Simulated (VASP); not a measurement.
# Cs2TiSnF6 (Fm-3m) in VASP: single point with PBEsol

Aim: the single point of Cs2TiSnF6 with PBEsol.

Everything below comes from runs of VASP 6.6.1. Logs are shortened: lines on timing, memory, paths and dates and some standing lists are left out, and cuts for length are marked.

## 1. The cell of the first run

The structure is cubic, space group Fm-3m (No. 225). Conventional cell: a = 8.684 Å, b = 8.684 Å, c = 8.684 Å, α = 90.00°, β = 90.00°, γ = 90.00°. F (site symmetry 4mm) has 1 Ti at 1.90 Å and 1 Sn at 2.44 Å within 2.5 Å. Within 2.5 Å of Ti (site symmetry m-3m) lie 6 F at 1.90 Å. Within 4.1 Å of Cs (site symmetry -43m) lie 12 F at 3.08 Å and 4 Ti at 3.76 Å and 4 Sn at 3.76 Å. Within 3.2 Å of Sn (site symmetry m-3m) lie 6 F at 2.44 Å.

## 2. Single point, PBEsol

INCAR

```
PREC = Accurate
ENCUT = 600
EDIFF = 1E-6
ISMEAR = 1
SIGMA = 0.0649
LREAL = False
LASPH = True
NELM = 120
ALGO = Normal
ISIF = 2
LWAVE = False
LCHARG = False
GGA = PS
NBANDS = 54
GGA_COMPAT = False
```

KPOINTS

```
regular mesh
0
Gamma
  5 5 5
```

POSCAR

```
Cs2TiSnF6
1.0
    0.0000000000      4.3421600000      4.3421600000
    4.3421600000      0.0000000000      4.3421600000
    4.3421600000      4.3421600000      0.0000000000
F Ti Cs Sn
6 1 2 1
Direct
    0.7807000000      0.2193000000      0.2193000000
    0.2193000000      0.7807000000      0.2193000000
    0.2193000000      0.7807000000      0.7807000000
    0.7807000000      0.2193000000      0.7807000000
    0.2193000000      0.2193000000      0.7807000000
    0.7807000000      0.7807000000      0.2193000000
    0.0000000000      0.0000000000      0.0000000000
    0.2500000000      0.2500000000      0.2500000000
    0.7500000000      0.7500000000      0.7500000000
    0.5000000000      0.5000000000      0.5000000000
```

Potentials or basis: VASP PAW PBE potentials, release 64 (F, Ti_sv, Cs_sv, Sn_d).

Run with:

```bash
> cat potpaw_PBE.64/F/POTCAR potpaw_PBE.64/Ti_sv/POTCAR potpaw_PBE.64/Cs_sv/POTCAR potpaw_PBE.64/Sn_d/POTCAR > POTCAR
> mpirun -np 1 vasp_std > vasp.out
```

OUTCAR:

```text
PREC = Accurate
   ENCUT = 600
   EDIFF = 1E-6
   ISMEAR = 1
   LREAL = False
   LASPH = True
   NELM = 120
   ISIF = 2
   GGA = PS

 ion  position               nearest neighbor table
   1  0.781  0.219  0.219-   7 1.90  10 2.44
   2  0.219  0.781  0.219-   7 1.90  10 2.44
   3  0.219  0.781  0.781-   7 1.90  10 2.44
   4  0.781  0.219  0.781-   7 1.90  10 2.44
   5  0.219  0.219  0.781-   7 1.90  10 2.44
   6  0.781  0.781  0.219-   7 1.90  10 2.44
   7  0.000  0.000  0.000-   1 1.90   2 1.90   3 1.90   4 1.90   5 1.90   6 1.90
   8  0.250  0.250  0.250-
   9  0.750  0.750  0.750-
  10  0.500  0.500  0.500-   1 2.44   2 2.44   3 2.44   4 2.44   5 2.44   6 2.44

  LATTYP: Found a face centered cubic cell.
 ALAT       =     8.6843200000

  Lattice vectors:

 A1 = (   0.0000000000,   4.3421600000,   4.3421600000)
 A2 = (   4.3421600000,   0.0000000000,   4.3421600000)
 A3 = (   4.3421600000,   4.3421600000,   0.0000000000)

Analysis of symmetry for initial positions (statically):
=====================================================================
 Subroutine PRICEL returns:
 Original cell was already a primitive cell.

 Routine SETGRP: Setting up the symmetry group for a
 face centered cubic supercell.

 Subroutine GETGRP returns: Found 48 space group operations
 (whereof 48 operations were pure point group operations)
 out of a pool of 48 trial point group operations.

The static configuration has the point symmetry O_h .

Analysis of symmetry for dynamics (positions and initial velocities):
=====================================================================
 Subroutine PRICEL returns:
 Original cell was already a primitive cell.

 Routine SETGRP: Setting up the symmetry group for a
 face centered cubic supercell.

 Subroutine GETGRP returns: Found 48 space group operations
 (whereof 48 operations were pure point group operations)
 out of a pool of 48 trial point group operations.

The dynamic configuration has the point symmetry O_h .

 Subroutine INISYM returns: Found 48 space group operations
 (whereof 48 operations are pure point group operations),
 and found     1 'primitive' translations

----------------------------------------------------------------------------------------

                                     Primitive cell

  volume of cell :     163.7372

  direct lattice vectors                    reciprocal lattice vectors
     0.000000000  4.342160000  4.342160000    -0.115150064  0.115150064  0.115150064
     4.342160000  0.000000000  4.342160000     0.115150064 -0.115150064  0.115150064
     4.342160000  4.342160000  0.000000000     0.115150064  0.115150064 -0.115150064

  length of vectors
     6.140741562  6.140741562  6.140741562     0.199445761  0.199445761  0.199445761

  position of ions in fractional coordinates (direct lattice)
     0.780700000  0.219300000  0.219300000
     0.219300000  0.780700000  0.219300000
     0.219300000  0.780700000  0.780700000
     0.780700000  0.219300000  0.780700000
     0.219300000  0.219300000  0.780700000
     0.780700000  0.780700000  0.219300000
     0.000000000  0.000000000  0.000000000
     0.250000000  0.250000000  0.250000000
     0.750000000  0.750000000  0.750000000
     0.500000000  0.500000000  0.500000000

  ion indices of the primitive-cell ions
   primitive index   ion index
                 1           1
                 2           2
                 3           3
                 4           4
                 5           5
                 6           6
                 7           7
                 8           8
                 9           9
                10          10

----------------------------------------------------------------------------------------

 KPOINTS: regular mesh

Automatic generation of k-mesh.
 Grid dimensions read from file:
 generate k-points for:    5    5    5

 Generating k-lattice:

  Cartesian coordinates                     Fractional coordinates (reciprocal lattice)
    -0.023030013  0.023030013  0.023030013     0.200000000  0.000000000  0.000000000
     0.023030013 -0.023030013  0.023030013     0.000000000  0.200000000  0.000000000
     0.023030013  0.023030013 -0.023030013     0.000000000  0.000000000  0.200000000

  Length of vectors
     0.039889152  0.039889152  0.039889152

  Shift w.r.t. Gamma in fractional coordinates (k-lattice)
     0.000000000  0.000000000  0.000000000

 Subroutine IBZKPT returns following result:
 ===========================================

 Found     10 irreducible k-points:

 Following reciprocal coordinates:
            Coordinates               Weight
  0.000000  0.000000  0.000000      1.000000
  0.200000  0.000000  0.000000      8.000000
  0.400000  0.000000  0.000000      8.000000
  0.200000  0.200000  0.000000      6.000000
  0.400000  0.200000  0.000000     24.000000
 -0.400000  0.200000  0.000000     24.000000
 -0.200000  0.200000  0.000000     12.000000
  0.400000  0.400000  0.000000      6.000000
 -0.400000  0.400000  0.000000     12.000000
 -0.400000  0.400000  0.200000     24.000000
   k-points           NKPTS =     10   k-points in BZ     NKDIM =     10   number of bands    NBANDS=     54
   number of dos      NEDOS =    301   number of ions     NIONS =     10
   total plane-waves  NPLWV = 125000
   dimension x,y,z NGX =    50 NGY =   50 NGZ =   50
   dimension x,y,z NGXF=   100 NGYF=  100 NGZF=  100
   ions per type =               6   1   2   1
   NGX,Y,Z   is equivalent  to a cutoff of  13.54, 13.54, 13.54 a.u.
   NGXF,Y,Z  is equivalent  to a cutoff of  27.07, 27.07, 27.07 a.u.
 SYSTEM =  unknown system
   PREC   = accura    normal or accurate (medium, high low for compatibility)
   ISTART =      0    job   : 0-new  1-cont  2-samecut
   ICHARG =      2    charge: 1-file 2-atom 10-const
   ISPIN  =      1    spin polarized calculation?
   LNONCOLLINEAR =      F non collinear calculations
   LSORBIT =      F    spin-orbit coupling
   LASPH  =      T    aspherical Exc in radial PAW
   ENCUT  =  600.0 eV  44.10 Ry    6.64 a.u.  12.26 12.26 12.26*2*pi/ulx,y,z
   NELM   =    120;   NELMIN=  2; NELMDL= -5     # of ELM steps
   EDIFF  = 0.1E-05   stopping-criterion for ELM
   LREAL  =      F    real-space projection
   EDIFFG = 0.1E-04   stopping-criterion for IOM
   NSW    =      0    number of steps for IOM
   IBRION =     -1    ionic relax: 0-MD 1-quasi-New 2-CG
   NFREE  =      0    steps in history (QN), initial steepest desc. (CG)
   ISIF   =      2    stress and relaxation
   ISYM   =      2    0-nonsym 1-usesym 2-fastsym
   POTIM  = 0.5000    time-step for ionic-motion
   TEBEG  =    0.0;   TEEND  =   0.0 temperature during run
   PSTRESS=    0.0 pullay stress
   NELECT =      86.0000    total number of electrons
   NUPDOWN=      -1.0000    fix difference up-down
   EMIN   =  10.00;   EMAX   =-10.00  energy-range for DOS
   EFERMI =   0.00;   METHOD = LEGACY
   ISMEAR =     1;   SIGMA  =   0.06  broadening in eV -4-tet -1-fermi 0-gaus
   EFERMI_NEDOS =   21; number of points for ismear=-14 and -15
   IALGO  =     38    algorithm
   IMIX   =      4    mixing-type and parameters
     AMIX     =   0.40;   BMIX     =  1.00
     AMIX_MAG =   1.60;   BMIX_MAG =  1.00
  volume/ion in A,a.u.               =      16.37       110.50
  Fermi-wavevector in a.u.,A,eV,Ry     =   1.320865  2.496073 23.737878  1.744685
  Thomas-Fermi vector in A             =   2.450660
   LORBIT       =      0    0 simple, 1 ext, 2 COOP (PROOUT), +10 PAW based schemes
   GGA     = PS    functional components
   LHFCALC =     F    Hartree Fock is set to
   AEXX    =    0.0000 exact exchange contribution
   IVDW    =     0    specifies the selected vdW correction
   LEPSILON=     F    determine dielectric tensor
   LRPA    =     F    only Hartree local field effects (RPA)
 non-spin polarized calculation
 Methfessel and Paxton  Order N= 1 SIGMA  =   0.06
  energy-cutoff  :      600.00
  volume of cell :      163.74
 maximum number of plane-waves:      5577
 NGX is ok and might be reduce to    50

 number of electron      86.0000033 magnetization

 Free energy of the ion-electron system (eV)
  ---------------------------------------------------
  ext. energy  EPLUGINS =         0.00000000
  ---------------------------------------------------
  free energy    TOTEN  =       -51.22554273 eV

  energy without entropy =      -51.22793292  energy(sigma->0) =      -51.22633946

 E-fermi :   6.5266     XC(G=0): -10.2808

 val. band max:        6.5215829905   @ k =   0.2000   0.0000   0.0000
 cond. band min:       6.5390335152   @ k =  -0.4000   0.2000   0.0000
 fundamental gap:      0.0174505247
 Fermi energy:         6.5266091738

 k-point     1 :       0.0000    0.0000    0.0000
  band No.  band energies     occupation
      1     -52.2389      2.00000
      2     -28.8858      2.00000
      3     -28.8858      2.00000
      4     -28.8858      2.00000
      5     -20.2352      2.00000
      6     -19.8461      2.00000
[... 46 lines left out ...]
     53       9.5478      0.00000
     54      11.2985      0.00000

 k-point     2 :       0.2000    0.0000    0.0000
  band No.  band energies     occupation
      1     -52.2388      2.00000
      2     -28.8860      2.00000
      3     -28.8858      2.00000
      4     -28.8858      2.00000
      5     -20.1997      2.00000
      6     -19.8374      2.00000
[... 46 lines left out ...]
     53       9.7599      0.00000
     54      10.7400      0.00000

 k-point     3 :       0.4000    0.0000    0.0000
  band No.  band energies     occupation
      1     -52.2388      2.00000
      2     -28.8863      2.00000
      3     -28.8858      2.00000
      4     -28.8858      2.00000
      5     -20.1337      2.00000
      6     -19.8219      2.00000
[... 46 lines left out ...]
     53      10.3668      0.00000
     54      10.6619      0.00000

 k-point     4 :       0.2000    0.2000    0.0000
  band No.  band energies     occupation
      1     -52.2388      2.00000
      2     -28.8859      2.00000
      3     -28.8858      2.00000
      4     -28.8858      2.00000
      5     -20.1921      2.00000
      6     -19.8448      2.00000
[... 46 lines left out ...]
     53      10.1179      0.00000
     54      10.7917      0.00000

 k-point     5 :       0.4000    0.2000    0.0000
  band No.  band energies     occupation
      1     -52.2388      2.00000
      2     -28.8861      2.00000
      3     -28.8858      2.00000
      4     -28.8858      2.00000
      5     -20.1433      2.00000
      6     -19.8379      2.00000
[... 46 lines left out ...]
     53      10.2865      0.00000
     54      10.4382      0.00000

 k-point     6 :      -0.4000    0.2000    0.0000
  band No.  band energies     occupation
      1     -52.2388      2.00000
      2     -28.8862      2.00000
      3     -28.8859      2.00000
      4     -28.8858      2.00000
      5     -20.1189      2.00000
      6     -19.8437      2.00000
[... 46 lines left out ...]
     53      10.0710      0.00000
     54      10.5813      0.00000

 k-point     7 :      -0.2000    0.2000    0.0000
  band No.  band energies     occupation
      1     -52.2388      2.00000
      2     -28.8861      2.00000
      3     -28.8859      2.00000
      4     -28.8858      2.00000
      5     -20.1576      2.00000
      6     -19.8401      2.00000
[... 46 lines left out ...]
     53      10.2149      0.00000
     54      10.7118      0.00000

 k-point     8 :       0.4000    0.4000    0.0000
  band No.  band energies     occupation
      1     -52.2388      2.00000
      2     -28.8861      2.00000
      3     -28.8859      2.00000
      4     -28.8859      2.00000
      5     -20.1344      2.00000
      6     -19.8658      2.00000
[... 46 lines left out ...]
     53       9.9095      0.00000
     54      10.8145      0.00000

 k-point     9 :      -0.4000    0.4000    0.0000
  band No.  band energies     occupation
      1     -52.2388      2.00000
      2     -28.8861      2.00000
      3     -28.8860      2.00000
      4     -28.8859      2.00000
      5     -20.1192      2.00000
      6     -19.8705      2.00000
[... 46 lines left out ...]
     53      10.1409      0.00000
     54      10.5044      0.00000

 k-point    10 :      -0.4000    0.4000    0.2000
  band No.  band energies     occupation
      1     -52.2388      2.00000
      2     -28.8861      2.00000
      3     -28.8860      2.00000
      4     -28.8859      2.00000
      5     -20.1194      2.00000
      6     -19.8621      2.00000
[... 46 lines left out ...]
     53      10.2262      0.00000
     54      10.4595      0.00000

------------------------ aborting loop because EDIFF is reached ----------------------------------------

  FORCE on cell =-STRESS in cart. coord.  units (eV):
  Direction    XX          YY          ZZ          XY          YZ          ZX
  --------------------------------------------------------------------------------------
  -------------------------------------------------------------------------------------
  Total       11.3493468     11.3493468     11.3493468     -0.0000000      0.0000000     -0.0000000
  in kB      111.0539435    111.0539435    111.0539435     -0.0000000      0.0000000     -0.0000000
  external PRESSURE =     111.0539435 kB  Pullay stress =       0.0000000 kB

 VOLUME and BASIS-vectors are now :
 -----------------------------------------------------------------------------
  energy-cutoff  :      600.00
  volume of cell :      163.74
      direct lattice vectors                 reciprocal lattice vectors
     0.000000000  4.342160000  4.342160000    -0.115150064  0.115150064  0.115150064
     4.342160000  0.000000000  4.342160000     0.115150064 -0.115150064  0.115150064
     4.342160000  4.342160000  0.000000000     0.115150064  0.115150064 -0.115150064

 POSITION                                       TOTAL-FORCE (eV/Angst)
 -----------------------------------------------------------------------------------
      1.90447      4.34216      4.34216         0.738697     -0.000000      0.000000
      4.34216      1.90447      4.34216        -0.000000      0.738697      0.000000
      6.77985      4.34216      4.34216        -0.738697     -0.000000      0.000000
      4.34216      6.77985      4.34216        -0.000000     -0.738697      0.000000
      4.34216      4.34216      1.90447        -0.000000     -0.000000      0.738697
      4.34216      4.34216      6.77985        -0.000000     -0.000000     -0.738697
      0.00000      0.00000      0.00000        -0.000000     -0.000000      0.000000
      2.17108      2.17108      2.17108        -0.000000     -0.000000      0.000000
      6.51324      6.51324      6.51324        -0.000000     -0.000000      0.000000
      4.34216      4.34216      4.34216        -0.000000     -0.000000      0.000000
 -----------------------------------------------------------------------------------
    total drift:                               -0.000000     -0.000000     -0.000000

  FREE ENERGIE OF THE ION-ELECTRON SYSTEM (eV)
  ---------------------------------------------------
  free  energy   TOTEN  =       -51.2255427292 eV

  energy  without entropy=      -51.2279329167  energy(sigma->0) =      -51.22633946
```

Wall time 3 min (1 thread of Intel Xeon 8481C, shared host); peak memory 0.42 GiB.

What came out:

| Property | Result |
| --- | --- |
| Free energy | -51.2255 eV |
| Pressure | 11.1 GPa |
| Largest force | 0.739 eV/Å |
| Band gap on the k mesh | zero (bands 43 and 44 overlap by 0.24 eV) |

Forces on the atoms (eV/Å):
```
F    0.739  0.000  0.000
F    0.000  0.739  0.000
F   -0.739  0.000  0.000
F    0.000 -0.739  0.000
F    0.000  0.000  0.739
F    0.000  0.000 -0.739
Ti   0.000  0.000  0.000
Cs   0.000  0.000  0.000
Cs   0.000  0.000  0.000
Sn   0.000  0.000  0.000
```

Caveat: the cell stands under pressure; the PAW data sets were made with another functional, which shifts forces and pressure a little; spin-orbit coupling is left out, which moves the levels of the heavy elements; semilocal functionals often make such compounds metallic where correlation or magnetic order opens a gap, which also shifts bond lengths.
